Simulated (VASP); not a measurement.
A run of VASP 6.6.1:

Contents of INCAR:

```
SYSTEM = BP
PREC = Accurate
ENCUT = 500
EDIFF = 1E-6
ISMEAR = 0
SIGMA = 0.02
LREAL = .False.
LASPH = .True.
NELM = 120
ALGO = Normal
ISIF = 2
LWAVE = .False.
LCHARG = .False.
GGA = PE
NBANDS = 11
GGA_COMPAT = .False.
```

File KPOINTS:

```
regular mesh
0
Gamma
  9 9 9
  0 0 0
```

The input POSCAR:

```
BP
1.0
   -0.0189514386      2.2609066201      2.2609066201
    2.2609066201     -0.0189514386      2.2609066201
    2.2609066201      2.2609066201     -0.0189514386
B P
1 1
Direct
   -0.0003641245     -0.0003641245     -0.0003641245
    0.2503641245      0.2503641245      0.2503641245
```

Potentials or basis: VASP PAW PBE potentials, release 64 (B, P).

Launch:

```sh
$ cat potpaw_PBE.64/B/POTCAR potpaw_PBE.64/P/POTCAR > POTCAR
$ mpirun -np 1 vasp_std > vasp.out
```

Hardware: 1 thread of Intel(R) Xeon(R) Processor (Emerald Rapids), with other jobs on the host.

**Question.** How long does it take, and how much memory?

**Answer.** Run time: 13 s on 1 thread of Intel(R) Xeon(R) Processor (Emerald Rapids), on a shared host, peak memory 0.14 GiB. Counts: scf iterations 13, k points 85.
